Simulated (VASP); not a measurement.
Here is a VASP 6.6.1 calculation.

Contents of INCAR:

```
  AGGAC = 1.0
  AGGAX = 1.0
  ALDAC = 0.0
  ALDAX = 1.0
  ALGO = Normal
  EDIFF = 1E-6
  ENCUT = 520
  GGA = B5
  ISIF = 2
  ISMEAR = -1
  LASPH = T
  LCHARG = F
  LREAL = F
  LWAVE = F
  NBANDS = 24
  NELM = 80
  PREC = Accurate
  SIGMA = 0.1
```

KPOINTS

```
k-points
0
Gamma
  16 16 5
```

Contents of POSCAR:

```
Fe
1.0
    2.5491214781      0.0000000000      0.0000000000
   -1.2745607391      2.2076039574      0.0000000000
    0.0000000000      0.0000000000      8.1953796102
Fe
4
Direct
    0.0000000000      0.0000000000      0.0000000000
    0.0000000000      0.0000000000      0.5000000000
    0.3333333333      0.6666666667      0.2500000000
    0.6666666667      0.3333333333      0.7500000000
```

Potentials or basis: VASP PAW PBE potentials, release 64 (Fe).

Launch:

```bash
$ cat potpaw_PBE.64/Fe/POTCAR > POTCAR
$ mpirun -np 1 vasp_std > vasp.out
```

**Question.** What does it give for the pressure?

**Answer.** -16.0 GPa.

**Question.** What does it give for the band gap on the k mesh?

**Answer.** Zero (bands 16 and 17 overlap by 1.50 eV).

Stress tensor (GPa, compression positive):
```
-15.82   0.00   0.00
  0.00 -15.82   0.00
  0.00   0.00 -16.28
```

Caveat: the cell stands under tension; the PAW data sets were made with another functional, which shifts forces and pressure a little; the run has no spin polarisation. Spin polarisation is off, so any magnetic state and its effect on volume and gap are missing.

Run time: the BLYP single point behind this (4 atoms in its input) took 2.5 min of wall time on one MPI rank of Intel Xeon 8259CL. The host was shared with other jobs, which can slow a run.
